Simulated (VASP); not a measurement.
# BaZrO3 (Pm-3m) in VASP: single point with PBE

Aim: the single point of BaZrO3 with PBE.

Everything below comes from runs of VASP 6.6.1. Logs are shortened: lines on timing, memory, paths and dates and some standing lists are left out, and cuts for length are marked.

## Step 1: The cell of the first run

It takes space group Pm-3m (No. 221, cubic). Conventional cell: a = 4.141 Å, b = 4.141 Å, c = 4.141 Å, α = 90.00°, β = 90.00°, γ = 90.00°. Ba (site symmetry m-3m) has 12 O at 2.93 Å and 8 Zr at 3.59 Å within 3.9 Å. Zr (site symmetry m-3m) has 6 O at 2.07 Å within 2.7 Å. O (site symmetry 4/mmm) has 2 Zr at 2.07 Å within 2.7 Å.

## Step 2: Single point, PBE (14.20 Å³/atom)

The input, INCAR:

```
ALGO = Normal ; EDIFF = 1E-6
ENCUT = 1340 ; GGA = PE
GGA_COMPAT = False ; ISIF = 2
ISMEAR = 0 ; LASPH = True
LCHARG = False ; LREAL = False
LWAVE = False ; NBANDS = 28
NELM = 120 ; PREC = Accurate
SIGMA = 0.02
```

The input, KPOINTS:

```
k-points
0
Gamma
  6 6 6
```

The input, POSCAR:

```
BaZrO3
1.0
    4.1408698218      0.0000000000      0.0000000000
    0.0000000000      4.1408698218      0.0000000000
    0.0000000000      0.0000000000      4.1408698218
Ba Zr O
1 1 3
Direct
    0.0000000000      0.0000000000      0.0000000000
    0.5000000000      0.5000000000      0.5000000000
    0.0000000000      0.5000000000      0.5000000000
    0.5000000000      0.0000000000      0.5000000000
    0.5000000000      0.5000000000      0.0000000000
```

Potentials or basis: VASP PAW PBE potentials, release 64 (Ba_sv, Zr_sv, O_h).

Command:

```console
$ cat potpaw_PBE.64/Ba_sv/POTCAR potpaw_PBE.64/Zr_sv/POTCAR potpaw_PBE.64/O_h/POTCAR > POTCAR
$ mpirun -np 1 vasp_std > vasp.out
```

OUTCAR:

```text
EDIFF = 1E-6
   ENCUT = 1340
   GGA = PE
   ISIF = 2
   ISMEAR = 0
   LASPH = True
   LREAL = False
   NELM = 120
   PREC = Accurate

 ion  position               nearest neighbor table
   1  0.000  0.000  0.000-   3 2.93   4 2.93   5 2.93   3 2.93   4 2.93   3 2.93   5 2.93   3 2.93
                             4 2.93   5 2.93   4 2.93   5 2.93   2 3.59   2 3.59   2 3.59   2 3.59
   2  0.500  0.500  0.500-   3 2.07   4 2.07   5 2.07   5 2.07   4 2.07   3 2.07   1 3.59   1 3.59
                             1 3.59   1 3.59   1 3.59   1 3.59   1 3.59   1 3.59
   3  0.000  0.500  0.500-   2 2.07   2 2.07   1 2.93   1 2.93   1 2.93   1 2.93
   4  0.500  0.000  0.500-   2 2.07   2 2.07   1 2.93   1 2.93   1 2.93   1 2.93
   5  0.500  0.500  0.000-   2 2.07   2 2.07   1 2.93   1 2.93   1 2.93   1 2.93

  LATTYP: Found a simple cubic cell.
 ALAT       =     4.1408698218

  Lattice vectors:

 A1 = (   4.1408698218,   0.0000000000,   0.0000000000)
 A2 = (   0.0000000000,   4.1408698218,   0.0000000000)
 A3 = (   0.0000000000,   0.0000000000,   4.1408698218)

Analysis of symmetry for initial positions (statically):
=====================================================================
 Subroutine PRICEL returns:
 Original cell was already a primitive cell.

 Routine SETGRP: Setting up the symmetry group for a
 simple cubic supercell.

 Subroutine GETGRP returns: Found 48 space group operations
 (whereof 48 operations were pure point group operations)
 out of a pool of 48 trial point group operations.

The static configuration has the point symmetry O_h .

Analysis of symmetry for dynamics (positions and initial velocities):
=====================================================================
 Subroutine PRICEL returns:
 Original cell was already a primitive cell.

 Routine SETGRP: Setting up the symmetry group for a
 simple cubic supercell.

 Subroutine GETGRP returns: Found 48 space group operations
 (whereof 48 operations were pure point group operations)
 out of a pool of 48 trial point group operations.

The dynamic configuration has the point symmetry O_h .

 Subroutine INISYM returns: Found 48 space group operations
 (whereof 48 operations are pure point group operations),
 and found     1 'primitive' translations

----------------------------------------------------------------------------------------

                                     Primitive cell

  volume of cell :      71.0027

  direct lattice vectors                    reciprocal lattice vectors
     4.140869822  0.000000000  0.000000000     0.241495155  0.000000000  0.000000000
     0.000000000  4.140869822  0.000000000     0.000000000  0.241495155  0.000000000
     0.000000000  0.000000000  4.140869822     0.000000000  0.000000000  0.241495155

  length of vectors
     4.140869822  4.140869822  4.140869822     0.241495155  0.241495155  0.241495155

  position of ions in fractional coordinates (direct lattice)
     0.000000000  0.000000000  0.000000000
     0.500000000  0.500000000  0.500000000
     0.000000000  0.500000000  0.500000000
     0.500000000  0.000000000  0.500000000
     0.500000000  0.500000000  0.000000000

  ion indices of the primitive-cell ions
   primitive index   ion index
                 1           1
                 2           2
                 3           3
                 4           4
                 5           5

----------------------------------------------------------------------------------------

 KPOINTS: k-points

Automatic generation of k-mesh.
 Grid dimensions read from file:
 generate k-points for:    6    6    6

 Generating k-lattice:

  Cartesian coordinates                     Fractional coordinates (reciprocal lattice)
     0.040249193  0.000000000  0.000000000     0.166666667  0.000000000  0.000000000
     0.000000000  0.040249193  0.000000000     0.000000000  0.166666667  0.000000000
     0.000000000  0.000000000  0.040249193     0.000000000  0.000000000  0.166666667

  Length of vectors
     0.040249193  0.040249193  0.040249193

  Shift w.r.t. Gamma in fractional coordinates (k-lattice)
     0.000000000  0.000000000  0.000000000

 Subroutine IBZKPT returns following result:
 ===========================================

 Found     20 irreducible k-points:

 Following reciprocal coordinates:
            Coordinates               Weight
  0.000000  0.000000  0.000000      1.000000
  0.166667  0.000000  0.000000      6.000000
  0.333333  0.000000  0.000000      6.000000
  0.500000  0.000000  0.000000      3.000000
  0.166667  0.166667  0.000000     12.000000
  0.333333  0.166667  0.000000     24.000000
[... 12 lines left out ...]
  0.500000  0.500000  0.333333      6.000000
  0.500000  0.500000  0.500000      1.000000
   k-points           NKPTS =     20   k-points in BZ     NKDIM =     20   number of bands    NBANDS=     28
   number of dos      NEDOS =    301   number of ions     NIONS =      5
   total plane-waves  NPLWV = 125000
   dimension x,y,z NGX =    50 NGY =   50 NGZ =   50
   dimension x,y,z NGXF=   100 NGYF=  100 NGZF=  100
   ions per type =               1   1   3
   NGX,Y,Z   is equivalent  to a cutoff of  20.07, 20.07, 20.07 a.u.
   NGXF,Y,Z  is equivalent  to a cutoff of  40.15, 40.15, 40.15 a.u.
 SYSTEM =  unknown system
   PREC   = accura    normal or accurate (medium, high low for compatibility)
   ISTART =      0    job   : 0-new  1-cont  2-samecut
   ICHARG =      2    charge: 1-file 2-atom 10-const
   ISPIN  =      1    spin polarized calculation?
   LNONCOLLINEAR =      F non collinear calculations
   LSORBIT =      F    spin-orbit coupling
   LASPH  =      T    aspherical Exc in radial PAW
   ENCUT  = 1340.0 eV  98.49 Ry    9.92 a.u.  12.36 12.36 12.36*2*pi/ulx,y,z
   NELM   =    120;   NELMIN=  2; NELMDL= -5     # of ELM steps
   EDIFF  = 0.1E-05   stopping-criterion for ELM
   LREAL  =      F    real-space projection
[... 7 lines left out ...]
   TEBEG  =    0.0;   TEEND  =   0.0 temperature during run
   PSTRESS=    0.0 pullay stress
   NELECT =      40.0000    total number of electrons
   NUPDOWN=      -1.0000    fix difference up-down
   EMIN   =  10.00;   EMAX   =-10.00  energy-range for DOS
   EFERMI =   0.00;   METHOD = LEGACY
   ISMEAR =     0;   SIGMA  =   0.02  broadening in eV -4-tet -1-fermi 0-gaus
   EFERMI_NEDOS =   21; number of points for ismear=-14 and -15
   IALGO  =     38    algorithm
   IMIX   =      4    mixing-type and parameters
     AMIX     =   0.40;   BMIX     =  1.00
     AMIX_MAG =   1.60;   BMIX_MAG =  1.00
  volume/ion in A,a.u.               =      14.20        95.83
  Fermi-wavevector in a.u.,A,eV,Ry     =   1.352083  2.555066 24.873186  1.828128
  Thomas-Fermi vector in A             =   2.479451
   LORBIT       =      0    0 simple, 1 ext, 2 COOP (PROOUT), +10 PAW based schemes
   GGA     = PE    functional components
   LHFCALC =     F    Hartree Fock is set to
   AEXX    =    0.0000 exact exchange contribution
   IVDW    =     0    specifies the selected vdW correction
   LEPSILON=     F    determine dielectric tensor
   LRPA    =     F    only Hartree local field effects (RPA)
 non-spin polarized calculation
 Gauss-broadening in eV      SIGMA  =   0.02
  energy-cutoff  :     1340.00
  volume of cell :       71.00
 maximum number of plane-waves:      8024
 NGX is ok and might be reduce to    50
   NGX = 25   NGY = 25   NGZ = 25

 number of electron      40.0000002 magnetization

 Free energy of the ion-electron system (eV)
  ---------------------------------------------------
  ext. energy  EPLUGINS =         0.00000000
  ---------------------------------------------------
  free energy    TOTEN  =       -41.57305736 eV

  energy without entropy =      -41.57305736  energy(sigma->0) =      -41.57305736

 E-fermi :   4.6008     XC(G=0): -10.9593

 val. band max:        4.3738847006   @ k =   0.5000   0.5000   0.5000
 cond. band min:       7.6461051282   @ k =   0.0000   0.0000   0.0000
 fundamental gap:      3.2722204276
 Fermi energy:         4.6008333146

 k-point     1 :       0.0000    0.0000    0.0000
  band No.  band energies     occupation
      1     -42.4140      2.00000
      2     -20.8290      2.00000
      3     -20.6278      2.00000
      4     -20.6278      2.00000
      5     -20.6278      2.00000
      6     -12.0527      2.00000
[... 20 lines left out ...]
     27      12.2194      0.00000
     28      12.2194      0.00000

 k-point     2 :       0.1667    0.0000    0.0000
  band No.  band energies     occupation
      1     -42.4130      2.00000
      2     -20.9054      2.00000
      3     -20.6256      2.00000
      4     -20.6256      2.00000
      5     -20.6092      2.00000
      6     -12.0726      2.00000
[... 20 lines left out ...]
     27      12.2216      0.00000
     28      12.7814      0.00000

 k-point     3 :       0.3333    0.0000    0.0000
  band No.  band energies     occupation
      1     -42.4109      2.00000
      2     -21.0481      2.00000
      3     -20.6214      2.00000
      4     -20.6214      2.00000
      5     -20.5748      2.00000
      6     -12.2038      2.00000
[... 20 lines left out ...]
     27      12.2201      0.00000
     28      12.6263      0.00000

 k-point     4 :       0.5000    0.0000    0.0000
  band No.  band energies     occupation
      1     -42.4099      2.00000
      2     -21.1159      2.00000
      3     -20.6193      2.00000
      4     -20.6193      2.00000
      5     -20.5578      2.00000
      6     -12.2742      2.00000
[... 454 lines left out ...]
     27      12.8558      0.00000
     28      13.5590      0.00000

 k-point    19 :       0.5000    0.5000    0.3333
  band No.  band energies     occupation
      1     -42.4028      2.00000
      2     -20.9090      2.00000
      3     -20.9090      2.00000
      4     -20.8360      2.00000
      5     -20.6844      2.00000
      6     -11.0462      2.00000
[... 20 lines left out ...]
     27      13.1231      0.00000
     28      13.8939      0.00000

 k-point    20 :       0.5000    0.5000    0.5000
  band No.  band energies     occupation
      1     -42.4018      2.00000
      2     -20.9060      2.00000
      3     -20.9060      2.00000
      4     -20.9060      2.00000
      5     -20.6737      2.00000
      6     -10.7236      2.00000
[... 20 lines left out ...]
     27      13.7634      0.00000
     28      13.7634      0.00000

------------------------ aborting loop because EDIFF is reached ----------------------------------------

  FORCE on cell =-STRESS in cart. coord.  units (eV):
  Direction    XX          YY          ZZ          XY          YZ          ZX
  --------------------------------------------------------------------------------------
  -------------------------------------------------------------------------------------
  Total        5.1797213      5.1797213      5.1797213      0.0000000     -0.0000000      0.0000000
  in kB      116.8805478    116.8805478    116.8805478      0.0000000     -0.0000000      0.0000000
  external PRESSURE =     116.8805478 kB  Pullay stress =       0.0000000 kB

 VOLUME and BASIS-vectors are now :
 -----------------------------------------------------------------------------
  energy-cutoff  :     1340.00
  volume of cell :       71.00
      direct lattice vectors                 reciprocal lattice vectors
     4.140869822  0.000000000  0.000000000     0.241495155  0.000000000  0.000000000
     0.000000000  4.140869822  0.000000000     0.000000000  0.241495155  0.000000000
     0.000000000  0.000000000  4.140869822     0.000000000  0.000000000  0.241495155

 POSITION                                       TOTAL-FORCE (eV/Angst)
 -----------------------------------------------------------------------------------
      0.00000      0.00000      0.00000         0.000000      0.000000      0.000000
      2.07043      2.07043      2.07043         0.000000      0.000000      0.000000
      0.00000      2.07043      2.07043         0.000000      0.000000      0.000000
      2.07043      0.00000      2.07043         0.000000      0.000000      0.000000
      2.07043      2.07043      0.00000         0.000000      0.000000      0.000000
 -----------------------------------------------------------------------------------
    total drift:                                0.000000     -0.000000      0.000000

  FREE ENERGIE OF THE ION-ELECTRON SYSTEM (eV)
  ---------------------------------------------------
  free  energy   TOTEN  =       -41.5730573617 eV

  energy  without entropy=      -41.5730573617  energy(sigma->0) =      -41.57305736
```

Wall time 92 s (1 thread of Intel Xeon 6975P-C (Granite Rapids), shared host); peak memory 0.45 GiB.

What came out:

```yaml
Free_energy: -41.5731 eV
Pressure: 11.7 GPa
Band_gap_on_the_k_mesh: 3.27 eV (least direct gap 3.45 eV)
```

Caveat: the cell stands under pressure; spin-orbit coupling is left out, which moves the levels of the heavy elements. As with any semilocal functional, this PBE gap is likely too small.
